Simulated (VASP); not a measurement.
# CuMo18S36 (a cell with a defect) in VASP: single point with PBE

Aim: the single point of CuMo18S36 (a cell with a defect) with PBE.

Program: VASP 6.6.1. These are calculated values, not measurements. Logs are shortened: lines on timing, memory, paths and dates and some standing lists are left out, and cuts for length are marked.

### 1 The cell of the first run

The cell holds a defect, 55 atoms: a = 9.367 Å, b = 9.367 Å, c = 12.083 Å, α = 90.00°, β = 90.00°, γ = 120.00°.

### 2 Single point, PBE, collinear spin

The input, INCAR:

```
SYSTEM = CuMo18S36
ALGO     = Normal         ! electronic algorithm
EDIFF    = 1E-6           ! SCF threshold, eV
ENCUT    = 520            ! plane-wave cutoff, eV
GGA      = PE             ! functional
GGA_COMPAT= .False.      
ISIF     = 2              ! what is computed and relaxed
ISMEAR   = -1             ! smearing method
ISPIN    = 2              ! spin polarisation
LASPH    = .True.         ! aspherical terms in the spheres
LCHARG   = .False.        ! write CHGCAR
LMAXMIX  = 4              ! l up to which the mixer works
LORBIT   = 11             ! projections on sites
LREAL    = Auto         
LWAVE    = .False.        ! write WAVECAR
MAGMOM   = 0.04 0.04 0.04 0.05 0.01 0.05 0.05 0.04 0.04 0.04 0.05 0.01 0.05 0.01 0.01 0.05 0.01 0.01 0 0 0.01 0.01 0 0.01 0.01 0 0 0.01 0 0 0.01 0 0 0.01 0 0 0.01 0.01 0.01 0 0 0 0.01 0 0 0 0 0.01 0 0 0 0 0 0 0.05 ! initial moments
NBANDS   = 276            ! bands
NELM     = 200            ! most SCF steps
NUPDOWN  = 1.0            ! fixed moment
PREC     = Accurate       ! precision mode
SIGMA    = 0.01           ! smearing width, eV
```

The input, KPOINTS:

```
k-points
0
Gamma
  1 1 1
  0 0 0
```

The input, POSCAR:

```
CuMo18S36
1.0
    9.3669868000      0.0000000800      0.0000000000
   -4.6834934700      8.1120484800      0.0000000000
    0.0000000000      0.0000000000     12.0827026900
Mo S Cu
18 36 1
Direct
    0.2219003447      0.1107071042      0.2538590065
    0.1106374354      0.2219631531      0.7460281558
    0.2219517540      0.4445132102      0.2538425356
    0.1098826359      0.5565297355      0.7456347180
    0.2222263771      0.7777758744      0.2523224540
    0.1098395417      0.8866346484      0.7456424488
    0.5564833314      0.1099743371      0.2542539268
    0.4444547784      0.2220056641      0.7460562863
    0.5557161988      0.4445027001      0.2538455982
    0.4444272689      0.5557524219      0.7460367768
    0.5564967613      0.7798345526      0.2542519142
    0.4441316022      0.8887251568      0.7475881130
    0.8865757173      0.1099170207      0.2542602955
    0.7776836776      0.2222736007      0.7475718576
    0.8886590588      0.4442056134      0.2523039300
    0.7797543326      0.5565504761      0.7456323137
    0.8886712109      0.7777544948      0.2523264471
    0.7776775756      0.8887207561      0.7475760767
    0.2217137218      0.1102915312      0.6174760130
    0.1102181873      0.2217727252      0.3824199488
    0.2215288653      0.1099796294      0.8752117665
    0.1099084686      0.2215951240      0.1246866810
    0.2217020651      0.4447207291      0.6174698431
    0.1102720504      0.5561552950      0.3822320636
    0.2215180750      0.4448203488      0.8751825285
    0.1113559251      0.5551264118      0.1233219614
    0.2227064014      0.7780289007      0.6168911691
    0.1102328654      0.8873731894      0.3822728338
    0.2211883652      0.7772293934      0.8761396901
    0.1113237512      0.8895268300      0.1233179027
    0.5560779150      0.1103250058      0.6176560535
    0.4446636072      0.2217836040      0.3824114573
    0.5550494219      0.1113934445      0.8765874409
    0.4447657941      0.2216117571      0.1247022700
    0.5561367592      0.4447432313      0.6174596974
    0.4447011125      0.5562087697      0.3824224085
    0.5564227170      0.4448754024      0.8752134773
    0.4448341032      0.5565116891      0.1246814003
    0.5560739919      0.7791122582      0.6176311272
    0.4436832075      0.8884971863      0.3830025290
    0.5550146631      0.7769323239      0.8765745459
    0.4451336544      0.8892497126      0.1237622194
    0.8872938276      0.1102906933      0.6176189081
    0.7779702574      0.2227888991      0.3829972504
    0.8894485035      0.1113799131      0.8765793109
    0.7771915895      0.2212729174      0.1237556054
    0.8884075275      0.4437249821      0.6168882320
    0.7790544563      0.5561458182      0.3822647953
    0.8891629644      0.4451868646      0.8761235498
    0.7769051429      0.5551103248      0.1233125579
    0.8883777001      0.7780195411      0.6168968739
    0.7779504575      0.8884451929      0.3829975862
    0.8891200658      0.7772332444      0.8761315251
    0.7771801181      0.8891995370      0.1237734412
    0.3331840874      0.3332968739     -0.0000496308
```

Potentials or basis: VASP PAW PBE potentials, release 64 (Mo_sv, S, Cu).

Launch:

```
$ cat potpaw_PBE.64/Mo_sv/POTCAR potpaw_PBE.64/S/POTCAR potpaw_PBE.64/Cu/POTCAR > POTCAR
$ mpirun -np 1 vasp_gam > vasp.out
```

OUTCAR:

```text
SYSTEM = CuMo18S36
   EDIFF = 1E-6
   ENCUT = 520
   GGA = PE
   ISIF = 2
   ISMEAR = -1
   ISPIN = 2
   LASPH = .True.
   LORBIT = 11
   LREAL = Auto
   NELM = 200
   NUPDOWN = 1.0
   PREC = Accurate

 ion  position               nearest neighbor table
   1  0.222  0.111  0.254-  20 2.38  32 2.38  28 2.39  34 2.39  22 2.39  30 2.39  17 3.12   5 3.12
                             3 3.13   9 3.13  13 3.14   7 3.14
   2  0.111  0.222  0.746-  19 2.38  23 2.38  43 2.39  25 2.39  21 2.39  45 2.39  18 3.12  14 3.12
                            10 3.13   8 3.13   6 3.14   4 3.14
   3  0.222  0.445  0.254-  20 2.38  36 2.38  24 2.39  38 2.39  22 2.39  26 2.39   5 3.12  15 3.12
                             9 3.13   1 3.13  11 3.14  13 3.14
   4  0.110  0.557  0.746-  47 2.38  27 2.38  23 2.39  49 2.39  29 2.39  25 2.39   6 3.09  16 3.09
                            12 3.12  14 3.12  10 3.14   2 3.14
   5  0.222  0.778  0.252-  42 2.38  26 2.39  30 2.39  24 2.39  28 2.39  40 2.39   1 3.12   3 3.12
                             7 3.12  11 3.12  17 3.12  15 3.12
   6  0.110  0.887  0.746-  51 2.38  27 2.38  19 2.39  53 2.39  29 2.39  21 2.39  16 3.09   4 3.09
                            18 3.12  12 3.12   2 3.14   8 3.14
   7  0.556  0.110  0.254-  40 2.38  44 2.38  32 2.39  46 2.39  42 2.39  34 2.39  13 3.09  11 3.09
                            15 3.12   5 3.12   9 3.14   1 3.14
   8  0.444  0.222  0.746-  19 2.38  35 2.38  31 2.39  37 2.39  21 2.39  33 2.39  14 3.12  12 3.12
                            10 3.13   2 3.13  16 3.14   6 3.14
   9  0.556  0.445  0.254-  32 2.38  36 2.38  48 2.39  34 2.39  38 2.39  50 2.39  15 3.12  17 3.12
[... 40 lines left out ...]
  40  0.444  0.888  0.383-   7 2.38  11 2.38   5 2.39
  41  0.555  0.777  0.877-  12 2.39  18 2.39  10 2.39
  42  0.445  0.889  0.124-   5 2.38   7 2.39  11 2.39
  43  0.887  0.110  0.618-   2 2.39  18 2.39  14 2.39
  44  0.778  0.223  0.383-  13 2.38   7 2.38  15 2.39
[... 8 lines left out ...]
  53  0.889  0.777  0.876-  18 2.38  16 2.39   6 2.39
  54  0.777  0.889  0.124-  17 2.38  11 2.39  13 2.39
  55  0.333  0.333  1.000-  38 2.36  25 2.36  37 2.36  22 2.36  34 2.36  21 2.36

  LATTYP: Found a hexagonal cell.
 ALAT       =     9.3669868000
 C/A-ratio  =     1.2899241718

  Lattice vectors:

 A1 = (   9.3669868000,   0.0000000800,   0.0000000000)
 A2 = (  -4.6834934700,   8.1120484800,   0.0000000000)
 A3 = (   0.0000000000,   0.0000000000,  12.0827026900)

Analysis of symmetry for initial positions (statically):
=====================================================================
 Subroutine PRICEL returns:
 Original cell was already a primitive cell.

 Routine SETGRP: Setting up the symmetry group for a
 hexagonal supercell.

 Subroutine GETGRP returns: Found  1 space group operations
 (whereof  1 operations were pure point group operations)
 out of a pool of 24 trial point group operations.

The static configuration has the point symmetry C_1 .

Analysis of symmetry for dynamics (positions and initial velocities):
=====================================================================
 Subroutine PRICEL returns:
 Original cell was already a primitive cell.

 Routine SETGRP: Setting up the symmetry group for a
 hexagonal supercell.

 Subroutine GETGRP returns: Found  1 space group operations
 (whereof  1 operations were pure point group operations)
 out of a pool of 24 trial point group operations.

The dynamic configuration has the point symmetry C_1 .

Analysis of structural, dynamic, and magnetic symmetry:
=====================================================================
 Subroutine PRICEL returns:
 Original cell was already a primitive cell.

 Routine SETGRP: Setting up the symmetry group for a
 hexagonal supercell.

 Subroutine GETGRP returns: Found  1 space group operations
 (whereof  1 operations were pure point group operations)
 out of a pool of 24 trial point group operations.

The overall configuration has the point symmetry C_1 .

 Subroutine INISYM returns: Found  1 space group operations
 (whereof  1 operations are pure point group operations),
[... 181 lines left out ...]
   NSW    =      0    number of steps for IOM
   IBRION =     -1    ionic relax: 0-MD 1-quasi-New 2-CG
   NFREE  =      0    steps in history (QN), initial steepest desc. (CG)
   ISIF   =      2    stress and relaxation
   ISYM   =      2    0-nonsym 1-usesym 2-fastsym
   POTIM  = 0.5000    time-step for ionic-motion
   TEBEG  =    0.0;   TEEND  =   0.0 temperature during run
   PSTRESS=    0.0 pullay stress
   NELECT =     479.0000    total number of electrons
   NUPDOWN=       1.0000    fix difference up-down
   EMIN   =  10.00;   EMAX   =-10.00  energy-range for DOS
   EFERMI =   0.00;   METHOD = LEGACY
   ISMEAR =    -1;   SIGMA  =   0.01  broadening in eV -4-tet -1-fermi 0-gaus
   EFERMI_NEDOS =   21; number of points for ismear=-14 and -15
   IALGO  =     38    algorithm
   IMIX   =      4    mixing-type and parameters
     AMIX     =   0.40;   BMIX     =  1.00
     AMIX_MAG =   1.60;   BMIX_MAG =  1.00
  volume/ion in A,a.u.               =      16.69       112.65
  Fermi-wavevector in a.u.,A,eV,Ry     =   1.317918  2.490504 23.632077  1.736909
  Thomas-Fermi vector in A             =   2.447925
   LORBIT       =     11    0 simple, 1 ext, 2 COOP (PROOUT), +10 PAW based schemes
   GGA     = PE    functional components
   LHFCALC =     F    Hartree Fock is set to
   AEXX    =    0.0000 exact exchange contribution
   IVDW    =     0    specifies the selected vdW correction
   LEPSILON=     F    determine dielectric tensor
   LRPA    =     F    only Hartree local field effects (RPA)
 spin polarized calculation
  energy-cutoff  :      520.00
  volume of cell :      918.11
 maximum number of plane-waves:     12404
 NGX is ok and might be reduce to    70

 number of electron     478.9999987 magnetization       0.9999160

 Free energy of the ion-electron system (eV)
  ---------------------------------------------------
  ext. energy  EPLUGINS =         0.00000000
  ---------------------------------------------------
  free energy    TOTEN  =      -392.48648705 eV

  energy without entropy =     -392.48648239  energy(sigma->0) =     -392.48648472

 E-fermi :   8.6914     XC(G=0): -11.1968

 val. band max:        9.3118078379   @ k =   0.0000   0.0000   0.0000
 cond. band min:       9.3992026643   @ k =   0.0000   0.0000   0.0000
 fundamental gap:      0.0873948264
 Fermi energy:         9.4206474958

 spin component 1

 k-point     1 :       0.0000    0.0000    0.0000
  band No.  band energies     occupation
      1     -53.0240      1.00000
      2     -53.0239      1.00000
      3     -52.9889      1.00000
      4     -52.9888      1.00000
      5     -52.9885      1.00000
      6     -52.9885      1.00000
[... 243 lines left out ...]
    250       9.9032      0.00000
    251       9.9032      0.00000
 Fermi energy:         8.6914103695

 spin component 2

 k-point     1 :       0.0000    0.0000    0.0000
  band No.  band energies     occupation
      1     -53.0066      1.00000
      2     -53.0066      1.00000
      3     -52.9811      1.00000
      4     -52.9811      1.00000
      5     -52.9810      1.00000
      6     -52.9810      1.00000
[... 243 lines left out ...]
    250       9.9312      0.00000
    251       9.9313      0.00000
 [bands above 251 left out]

------------------------ aborting loop because EDIFF is reached ----------------------------------------

  FORCE on cell =-STRESS in cart. coord.  units (eV):
  Direction    XX          YY          ZZ          XY          YZ          ZX
  --------------------------------------------------------------------------------------
  -------------------------------------------------------------------------------------
  Total       50.2527429     50.2576661     44.7885235      0.0051027      0.0316244     -0.0309169
  in kB       87.6951987     87.7037902     78.1596833      0.0089046      0.0551872     -0.0539526
  external PRESSURE =      84.5195574 kB  Pullay stress =       0.0000000 kB

 VOLUME and BASIS-vectors are now :
 -----------------------------------------------------------------------------
  energy-cutoff  :      520.00
  volume of cell :      918.11
      direct lattice vectors                 reciprocal lattice vectors
     9.366986800  0.000000080  0.000000000     0.106757917  0.061636713  0.000000000
    -4.683493470  8.112048480  0.000000000    -0.000000001  0.123273424  0.000000000
     0.000000000  0.000000000 12.082702690     0.000000000  0.000000000  0.082762940

 POSITION                                       TOTAL-FORCE (eV/Angst)
 -----------------------------------------------------------------------------------
      1.56004      0.89806      3.06730        -0.000300      0.000171     -0.000028
     -0.00322      1.80058      9.01404        -0.001067     -0.000880      0.001271
     -0.00286      3.60591      3.06710        -0.000943     -0.001774     -0.001370
     -1.57723      4.51460      9.00928        -0.003147      0.002538     -0.005708
     -1.56112      6.30936      3.04874        -0.002200     -0.001112     -0.003451
     -3.12368      7.19242      9.00938         0.004903     -0.001612     -0.003934
[... 47 lines left out ...]
      3.11528      7.21323      1.49552         0.004105      0.002154      0.010320
      1.55994      2.70372     12.08210         0.000062     -0.001281     -0.000276
 -----------------------------------------------------------------------------------
    total drift:                               -0.000238      0.004357     -0.001470

  FREE ENERGIE OF THE ION-ELECTRON SYSTEM (eV)
  ---------------------------------------------------
  free  energy   TOTEN  =      -392.4864870502 eV

  energy  without entropy=     -392.4864823943  energy(sigma->0) =     -392.48648472

 total charge

# of ion       s       p       d       tot
------------------------------------------
    1        2.295   6.229   4.030  12.554
    2        2.295   6.229   4.030  12.554
    3        2.295   6.229   4.030  12.554
    4        2.294   6.228   4.035  12.557
    5        2.295   6.230   4.021  12.545
    6        2.294   6.228   4.035  12.557
[... 47 lines left out ...]
   54        1.366   2.352   0.000   3.718
   55        0.422   0.349   9.280  10.051
--------------------------------------------------
tot         90.839 197.282  81.796 369.917

 magnetization (x)

# of ion       s       p       d       tot
------------------------------------------
    1        0.000   0.000   0.045   0.045
    2        0.000   0.000   0.045   0.045
    3        0.000   0.000   0.045   0.045
    4        0.001   0.001   0.059   0.060
    5        0.000  -0.000   0.005   0.005
    6        0.001   0.001   0.059   0.061
[... 47 lines left out ...]
   54       -0.000  -0.001   0.000  -0.001
   55        0.068   0.003  -0.006   0.065
--------------------------------------------------
tot          0.099   0.018   0.650   0.768
```

Wall time 17 min (1 thread of Intel Xeon Platinum 8488C (Sapphire Rapids), shared host); peak memory 1.3 GiB.

Results:

- Free energy: -392.4865 eV
- Pressure: 8.5 GPa
- Largest force: 0.021 eV/Å
- Net moment: 1.00 μB per cell
- Site moments: Mo +0.04, +0.06, +0.01 (each value once); S -0.00, +0.00 (each value once); Cu +0.07 μB
- Valence electrons inside the program's atomic spheres: Mo 12.55, 12.56, 12.54 (each value once); S 3.72, 3.73, 3.71 (each value once); Cu 10.05

Forces on the atoms (eV/Å):
```
Mo   0.000  0.000  0.000
Mo  -0.001 -0.001  0.001
Mo  -0.001 -0.002 -0.001
Mo  -0.003  0.003 -0.006
Mo  -0.002 -0.001 -0.003
Mo   0.005 -0.002 -0.004
Mo   0.003 -0.003  0.005
Mo  -0.003 -0.003  0.001
Mo   0.000  0.002  0.000
Mo  -0.001  0.002  0.001
Mo  -0.005  0.003  0.005
Mo  -0.001  0.002  0.004
Mo  -0.004  0.003  0.003
Mo   0.002 -0.003  0.004
Mo   0.005  0.002 -0.003
Mo   0.005 -0.002 -0.003
Mo   0.001 -0.003 -0.006
Mo  -0.003  0.001  0.005
S   -0.002 -0.001  0.011
S    0.001 -0.002 -0.011
S   -0.001 -0.010 -0.019
S   -0.008 -0.007  0.018
S    0.000 -0.001  0.010
S   -0.002  0.002 -0.008
S   -0.006  0.008 -0.016
S    0.000  0.000  0.012
S   -0.001 -0.004  0.015
S    0.001  0.001 -0.012
S   -0.001  0.002 -0.016
S    0.001  0.001  0.015
S    0.002 -0.001  0.009
S    0.000 -0.001 -0.009
S   -0.001  0.001 -0.013
S    0.010 -0.003  0.016
S   -0.002 -0.002  0.014
S    0.000 -0.002 -0.014
S    0.009  0.006 -0.016
S   -0.001  0.010  0.015
S    0.002 -0.003  0.013
S   -0.001  0.003 -0.015
S    0.000  0.000 -0.015
S    0.002 -0.002  0.014
S    0.001  0.000  0.013
S   -0.003 -0.003 -0.013
S    0.001  0.002 -0.017
S    0.001 -0.001  0.015
S    0.003  0.001  0.014
S   -0.004  0.000 -0.013
S   -0.003  0.000 -0.013
S   -0.001 -0.001  0.016
S    0.005 -0.001  0.010
S   -0.003  0.004 -0.009
S    0.000  0.004 -0.012
S    0.004  0.002  0.010
Cu   0.000 -0.001  0.000
```

Stress tensor (GPa, compression positive):
```
 8.77  0.00 -0.01
 0.00  8.77  0.01
-0.01  0.01  7.82
```

Caveat: the k points lie up to 0.77 Å⁻¹ apart; the total moment is fixed, so each spin has its own Fermi level and the state may be an excited one.
